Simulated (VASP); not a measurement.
# TcPt3 (Pm-3m) in VASP: notebook

The runs below take TcPt3 through single point, relaxation of volume and atoms at fixed shape, with LDA.

Program: VASP 6.6.1. These are calculated values, not measurements. Logs are shortened: lines on timing, memory, paths and dates and some standing lists are left out, and cuts for length are marked.

## (1) The cell of the first run

Symmetry: Pm-3m, No. 221, cubic system. The conventional cell has a = 3.867 Å, b = 3.867 Å, c = 3.867 Å, α = 90.00°, β = 90.00°, γ = 90.00°. Within 3.6 Å of Tc (site symmetry m-3m) lie 12 Pt at 2.73 Å. Within 3.6 Å of Pt (site symmetry 4/mmm) lie 4 Tc at 2.73 Å and 8 Pt at 2.73 Å.

## (2) Single point, LDA

File INCAR:

```
  PREC = Accurate
  ENCUT = 520
  EDIFF = 1E-6
  ISMEAR = -1
  SIGMA = 0.05
  LREAL = False
  LASPH = True
  NELM = 80
  ALGO = Normal
  ISIF = 2
  LWAVE = False
  LCHARG = False
  NBANDS = 30
```

File KPOINTS:

```
regular mesh
0
Gamma
  6 6 6
```

File POSCAR:

```
TcPt3
1.0
    3.8671391393      0.0000000000      0.0000000000
    0.0000000000      3.8671391393      0.0000000000
    0.0000000000      0.0000000000      3.8671391393
Tc Pt
1 3
Direct
    0.0000000000      0.0000000000      0.0000000000
    0.0000000000      0.5000000000      0.5000000000
    0.5000000000      0.0000000000      0.5000000000
    0.5000000000      0.5000000000      0.0000000000
```

Potentials or basis: VASP PAW LDA potentials, release 64 (Tc_pv, Pt).

Command:

```
$ cat potpaw_LDA.64/Tc_pv/POTCAR potpaw_LDA.64/Pt/POTCAR > POTCAR
$ mpirun -np 1 vasp_std > vasp.out
```

OUTCAR:

```text
PREC = Accurate
   ENCUT = 520
   EDIFF = 1E-6
   ISMEAR = -1
   LREAL = False
   LASPH = True
   NELM = 80
   ISIF = 2

 ion  position               nearest neighbor table
   1  0.000  0.000  0.000-   2 2.73   3 2.73   4 2.73   2 2.73   3 2.73   2 2.73   4 2.73   2 2.73
                             3 2.73   4 2.73   3 2.73   4 2.73
   2  0.000  0.500  0.500-   1 2.73   3 2.73   4 2.73   1 2.73   4 2.73   1 2.73   3 2.73   1 2.73
                             3 2.73   4 2.73   4 2.73   3 2.73
   3  0.500  0.000  0.500-   1 2.73   2 2.73   4 2.73   1 2.73   4 2.73   2 2.73   4 2.73   4 2.73
                             1 2.73   2 2.73   1 2.73   2 2.73
   4  0.500  0.500  0.000-   1 2.73   2 2.73   3 2.73   2 2.73   3 2.73   1 2.73   3 2.73   3 2.73
                             1 2.73   2 2.73   2 2.73   1 2.73

  LATTYP: Found a simple cubic cell.
 ALAT       =     3.8671391393

  Lattice vectors:

 A1 = (   3.8671391393,   0.0000000000,   0.0000000000)
 A2 = (   0.0000000000,   3.8671391393,   0.0000000000)
 A3 = (   0.0000000000,   0.0000000000,   3.8671391393)

Analysis of symmetry for initial positions (statically):
=====================================================================
 Subroutine PRICEL returns:
 Original cell was already a primitive cell.

 Routine SETGRP: Setting up the symmetry group for a
 simple cubic supercell.

 Subroutine GETGRP returns: Found 48 space group operations
 (whereof 48 operations were pure point group operations)
 out of a pool of 48 trial point group operations.

The static configuration has the point symmetry O_h .

Analysis of symmetry for dynamics (positions and initial velocities):
=====================================================================
 Subroutine PRICEL returns:
 Original cell was already a primitive cell.

 Routine SETGRP: Setting up the symmetry group for a
 simple cubic supercell.

 Subroutine GETGRP returns: Found 48 space group operations
 (whereof 48 operations were pure point group operations)
 out of a pool of 48 trial point group operations.

The dynamic configuration has the point symmetry O_h .

 Subroutine INISYM returns: Found 48 space group operations
 (whereof 48 operations are pure point group operations),
 and found     1 'primitive' translations

----------------------------------------------------------------------------------------

                                     Primitive cell

  volume of cell :      57.8322

  direct lattice vectors                    reciprocal lattice vectors
     3.867139139  0.000000000  0.000000000     0.258589092  0.000000000  0.000000000
     0.000000000  3.867139139  0.000000000     0.000000000  0.258589092  0.000000000
     0.000000000  0.000000000  3.867139139     0.000000000  0.000000000  0.258589092

  length of vectors
     3.867139139  3.867139139  3.867139139     0.258589092  0.258589092  0.258589092

  position of ions in fractional coordinates (direct lattice)
     0.000000000  0.000000000  0.000000000
     0.000000000  0.500000000  0.500000000
     0.500000000  0.000000000  0.500000000
     0.500000000  0.500000000  0.000000000

  ion indices of the primitive-cell ions
   primitive index   ion index
                 1           1
                 2           2
                 3           3
                 4           4

----------------------------------------------------------------------------------------

 KPOINTS: regular mesh

Automatic generation of k-mesh.
 Grid dimensions read from file:
 generate k-points for:    6    6    6

 Generating k-lattice:

  Cartesian coordinates                     Fractional coordinates (reciprocal lattice)
     0.043098182  0.000000000  0.000000000     0.166666667  0.000000000  0.000000000
     0.000000000  0.043098182  0.000000000     0.000000000  0.166666667  0.000000000
     0.000000000  0.000000000  0.043098182     0.000000000  0.000000000  0.166666667

  Length of vectors
     0.043098182  0.043098182  0.043098182

  Shift w.r.t. Gamma in fractional coordinates (k-lattice)
     0.000000000  0.000000000  0.000000000

 Subroutine IBZKPT returns following result:
 ===========================================

 Found     20 irreducible k-points:

 Following reciprocal coordinates:
            Coordinates               Weight
  0.000000  0.000000  0.000000      1.000000
  0.166667  0.000000  0.000000      6.000000
  0.333333  0.000000  0.000000      6.000000
  0.500000  0.000000  0.000000      3.000000
  0.166667  0.166667  0.000000     12.000000
  0.333333  0.166667  0.000000     24.000000
[... 12 lines left out ...]
  0.500000  0.500000  0.333333      6.000000
  0.500000  0.500000  0.500000      1.000000
   k-points           NKPTS =     20   k-points in BZ     NKDIM =     20   number of bands    NBANDS=     30
   number of dos      NEDOS =    301   number of ions     NIONS =      4
   total plane-waves  NPLWV =  27000
   dimension x,y,z NGX =    30 NGY =   30 NGZ =   30
   dimension x,y,z NGXF=    60 NGYF=   60 NGZF=   60
   ions per type =               1   3
   NGX,Y,Z   is equivalent  to a cutoff of  12.90, 12.90, 12.90 a.u.
   NGXF,Y,Z  is equivalent  to a cutoff of  25.79, 25.79, 25.79 a.u.
 SYSTEM =  unknown system
   PREC   = accura    normal or accurate (medium, high low for compatibility)
   ISTART =      0    job   : 0-new  1-cont  2-samecut
   ICHARG =      2    charge: 1-file 2-atom 10-const
   ISPIN  =      1    spin polarized calculation?
   LNONCOLLINEAR =      F non collinear calculations
   LSORBIT =      F    spin-orbit coupling
   LASPH  =      T    aspherical Exc in radial PAW
   ENCUT  =  520.0 eV  38.22 Ry    6.18 a.u.   7.19  7.19  7.19*2*pi/ulx,y,z
   NELM   =     80;   NELMIN=  2; NELMDL= -5     # of ELM steps
   EDIFF  = 0.1E-05   stopping-criterion for ELM
   LREAL  =      F    real-space projection
   EDIFFG = 0.1E-04   stopping-criterion for IOM
   NSW    =      0    number of steps for IOM
   IBRION =     -1    ionic relax: 0-MD 1-quasi-New 2-CG
   NFREE  =      0    steps in history (QN), initial steepest desc. (CG)
   ISIF   =      2    stress and relaxation
   ISYM   =      2    0-nonsym 1-usesym 2-fastsym
   POTIM  = 0.5000    time-step for ionic-motion
   TEBEG  =    0.0;   TEEND  =   0.0 temperature during run
   PSTRESS=    0.0 pullay stress
   NELECT =      43.0000    total number of electrons
   NUPDOWN=      -1.0000    fix difference up-down
   EMIN   =  10.00;   EMAX   =-10.00  energy-range for DOS
   EFERMI =   0.00;   METHOD = LEGACY
   ISMEAR =    -1;   SIGMA  =   0.05  broadening in eV -4-tet -1-fermi 0-gaus
   EFERMI_NEDOS =   21; number of points for ismear=-14 and -15
   IALGO  =     38    algorithm
   IMIX   =      4    mixing-type and parameters
     AMIX     =   0.40;   BMIX     =  1.00
     AMIX_MAG =   1.60;   BMIX_MAG =  1.00
  volume/ion in A,a.u.               =      14.46        97.57
  Fermi-wavevector in a.u.,A,eV,Ry     =   1.483114  2.802679 29.927742  2.199627
  Thomas-Fermi vector in A             =   2.596816
   LORBIT       =      0    0 simple, 1 ext, 2 COOP (PROOUT), +10 PAW based schemes
   GGA     = CA    functional components
   LHFCALC =     F    Hartree Fock is set to
   AEXX    =    0.0000 exact exchange contribution
   IVDW    =     0    specifies the selected vdW correction
   LEPSILON=     F    determine dielectric tensor
   LRPA    =     F    only Hartree local field effects (RPA)
 non-spin polarized calculation
  energy-cutoff  :      520.00
  volume of cell :       57.83
 maximum number of plane-waves:      1596
 NGX is ok and might be reduce to    30

 number of electron      42.9999989 magnetization

 Free energy of the ion-electron system (eV)
  ---------------------------------------------------
  ext. energy  EPLUGINS =         0.00000000
  ---------------------------------------------------
  free energy    TOTEN  =       -34.27829854 eV

  energy without entropy =      -34.22796350  energy(sigma->0) =      -34.25313102

 E-fermi :  12.4121     XC(G=0): -13.9447

 val. band max:       12.3917173399   @ k =   0.3333   0.3333   0.1667
 cond. band min:      12.4325244572   @ k =   0.5000   0.3333   0.0000
 fundamental gap:      0.0408071173
 Fermi energy:        12.4120580831

 k-point     1 :       0.0000    0.0000    0.0000
  band No.  band energies     occupation
      1     -26.5518      2.00000
      2     -26.5518      2.00000
      3     -26.5518      2.00000
      4       2.0314      2.00000
      5       4.8008      2.00000
      6       4.9209      2.00000
[... 22 lines left out ...]
     29      21.7619      0.00000
     30      23.4778      0.00000

 k-point     2 :       0.1667    0.0000    0.0000
  band No.  band energies     occupation
      1     -26.5588      2.00000
      2     -26.5530      2.00000
      3     -26.5530      2.00000
      4       2.4153      2.00000
      5       5.0276      2.00000
      6       5.1248      2.00000
[... 22 lines left out ...]
     29      22.4703      0.00000
     30      23.5765      0.00000

 k-point     3 :       0.3333    0.0000    0.0000
  band No.  band energies     occupation
      1     -26.5728      2.00000
      2     -26.5553      2.00000
      3     -26.5553      2.00000
      4       3.4582      2.00000
      5       5.3827      2.00000
      6       5.7105      2.00000
[... 22 lines left out ...]
     29      22.0846      0.00000
     30      22.8149      0.00000

 k-point     4 :       0.5000    0.0000    0.0000
  band No.  band energies     occupation
      1     -26.5797      2.00000
      2     -26.5565      2.00000
      3     -26.5565      2.00000
      4       4.4132      2.00000
      5       5.3112      2.00000
      6       6.1008      2.00000
[... 484 lines left out ...]
     29      19.4527      0.00000
     30      21.1264      0.00000

 k-point    19 :       0.5000    0.5000    0.3333
  band No.  band energies     occupation
      1     -26.5662      2.00000
      2     -26.5662      2.00000
      3     -26.5634      2.00000
      4       4.8293      2.00000
      5       4.8293      2.00000
      6       4.8430      2.00000
[... 22 lines left out ...]
     29      19.5261      0.00000
     30      19.5261      0.00000

 k-point    20 :       0.5000    0.5000    0.5000
  band No.  band energies     occupation
      1     -26.5643      2.00000
      2     -26.5643      2.00000
      3     -26.5643      2.00000
      4       4.5866      2.00000
      5       4.5866      2.00000
      6       4.5866      2.00000
[... 22 lines left out ...]
     29      18.8262      0.00000
     30      18.8262      0.00000

------------------------ aborting loop because EDIFF is reached ----------------------------------------

  FORCE on cell =-STRESS in cart. coord.  units (eV):
  Direction    XX          YY          ZZ          XY          YZ          ZX
  --------------------------------------------------------------------------------------
  -------------------------------------------------------------------------------------
  Total        0.2149303      0.2149303      0.2149303      0.0000000      0.0000000     -0.0000000
  in kB        5.9544112      5.9544112      5.9544112      0.0000000      0.0000000     -0.0000000
  external PRESSURE =       5.9544112 kB  Pullay stress =       0.0000000 kB

 VOLUME and BASIS-vectors are now :
 -----------------------------------------------------------------------------
  energy-cutoff  :      520.00
  volume of cell :       57.83
      direct lattice vectors                 reciprocal lattice vectors
     3.867139139  0.000000000  0.000000000     0.258589092  0.000000000  0.000000000
     0.000000000  3.867139139  0.000000000     0.000000000  0.258589092  0.000000000
     0.000000000  0.000000000  3.867139139     0.000000000  0.000000000  0.258589092

 POSITION                                       TOTAL-FORCE (eV/Angst)
 -----------------------------------------------------------------------------------
      0.00000      0.00000      0.00000         0.000000      0.000000      0.000000
      0.00000      1.93357      1.93357         0.000000      0.000000      0.000000
      1.93357      0.00000      1.93357         0.000000      0.000000      0.000000
      1.93357      1.93357      0.00000         0.000000      0.000000      0.000000
 -----------------------------------------------------------------------------------
    total drift:                                0.000000      0.000000     -0.000000

  FREE ENERGIE OF THE ION-ELECTRON SYSTEM (eV)
  ---------------------------------------------------
  free  energy   TOTEN  =       -34.2782985369 eV

  energy  without entropy=      -34.2279634965  energy(sigma->0) =      -34.25313102
```

Wall time 14 s (1 thread of Intel Xeon 6975P-C (Granite Rapids), shared host); peak memory 0.16 GiB.

Results:

* Free energy: -34.2783 eV
* Pressure: 0.6 GPa
* Band gap on the k mesh: zero (an odd number of electrons rules out a gap without spin polarisation)

Levels at points of the mesh, in eV from the Fermi level:
| k point | band 18 | band 19 | band 20 | band 21 | band 22 | band 23 | band 24 | band 25 | band 26 | band 27 |
| --- | --- | --- | --- | --- | --- | --- | --- | --- | --- | --- |
| (0.00, 0.00, 0.00) | 0.20 | 0.20 | 1.07 | 1.07 | 1.88 | 1.88 | 1.88 | 1.88 | 1.88 | 1.88 |
| (0.50, 0.00, 0.00) | -2.54 | -1.28 | -1.13 | -1.13 | -0.47 | 0.20 | 0.23 | 1.85 | 7.02 | 8.56 |
| (0.50, 0.50, 0.00) | -3.10 | -2.27 | -2.21 | -0.74 | -0.64 | -0.64 | 1.76 | 1.76 | 3.20 | 3.42 |
| (0.50, 0.50, 0.50) | -0.32 | -0.32 | -0.29 | -0.29 | -0.29 | 0.95 | 0.95 | 0.95 | 1.18 | 1.18 |

Caveat: spin-orbit coupling is left out, which moves the levels of the heavy elements.

## (3) Relaxation of volume and atoms at fixed shape, LDA

This run uses another cell than the first one, of 14.86 Å³/atom.

File INCAR:

```
PREC = Accurate
ENCUT = 600
EDIFF = 1E-7
ISMEAR = -1
SIGMA = 0.05
LREAL = F
LASPH = T
NELM = 100
ALGO = Normal
ISIF = 8
LWAVE = F
LCHARG = F
GGA = CA
IBRION = 2
NSW = 80
EDIFFG = -0.01
```

KPOINTS is that of step 2.

File POSCAR:

```
TcPt3
1.0
    3.9025000000      0.0000000000      0.0000000000
    0.0000000000      3.9025000000      0.0000000000
    0.0000000000      0.0000000000      3.9025000000
Tc Pt
1 3
Direct
    0.0000000000      0.0000000000      0.0000000000
    0.0000000000      0.5000000000      0.5000000000
    0.5000000000      0.0000000000      0.5000000000
    0.5000000000      0.5000000000      0.0000000000
```

Potentials or basis: VASP PAW LDA potentials, release 64 (Tc_pv, Pt).

Command:

```
$ cat potpaw_LDA.64/Tc_pv/POTCAR potpaw_LDA.64/Pt/POTCAR > POTCAR
$ mpirun -np 1 vasp_std > vasp.out
```

It took 38 s on 1 thread of Intel Xeon 6975P-C (Granite Rapids), shared host; peak memory 0.18 GiB.

The run converged. Its results:

```
Free energy                           : -34.2795 eV
Relaxed volume                        : 14.49 Å³/atom
Relaxed cell                          : a = 3.870 Å, b = 3.870 Å, c = 3.870 Å, α = 90.00°, β = 90.00°, γ = 90.00°
Space group after relaxing (to 0.1 Å) : Pm-3m (No. 221)
Energy gained by relaxing             : 8.8 meV/atom
Ionic steps                           : 4
Pressure after relaxing               : 0.0 GPa
Band gap on the k mesh                : zero (an odd number of electrons rules out a gap without spin polarisation)
```

Step by step:
```csv
step,energy change (eV),largest force (eV/Å),pressure (GPa),volume (Å³)
1,0.0000,0.0000,-7.52,59.43
2,0.3423,0.0000,30.26,53.64
3,-0.0354,0.0000,-0.26,58.01
4,-0.0354,0.0000,-0.04,57.97
```

Final structure:
```yaml
crystal:
  lattice:
    - [3.87017, 0.00000, 0.00000]
    - [0.00000, 3.87017, 0.00000]
    - [0.00000, 0.00000, 3.87017]
  atoms:
    - { symbol: Tc, position: [0.00000, 0.00000, 0.00000] }
    - { symbol: Pt, position: [0.00000, 0.50000, 0.50000] }
    - { symbol: Pt, position: [0.50000, 0.00000, 0.50000] }
    - { symbol: Pt, position: [0.50000, 0.50000, 0.00000] }
```

Levels at points of the mesh, in eV from the Fermi level:
```
           k point  band 18  band 19  band 20  band 21  band 22  band 23  band 24  band 25
(0.00, 0.00, 0.00)     0.20     0.20     1.06     1.06     1.87     1.88     1.88     1.88
(0.50, 0.00, 0.00)    -2.53    -1.27    -1.13    -1.13    -0.47     0.20     0.23     1.84
(0.50, 0.50, 0.00)    -3.09    -2.27    -2.21    -0.73    -0.64    -0.64     1.75     1.75
(0.50, 0.50, 0.50)    -0.32    -0.32    -0.29    -0.29    -0.29     0.94     0.94     0.94
```

Caveat: spin-orbit coupling is left out, which moves the levels of the heavy elements.

The gap in the log of VASP goes by the Fermi energy; the results here count the filled bands.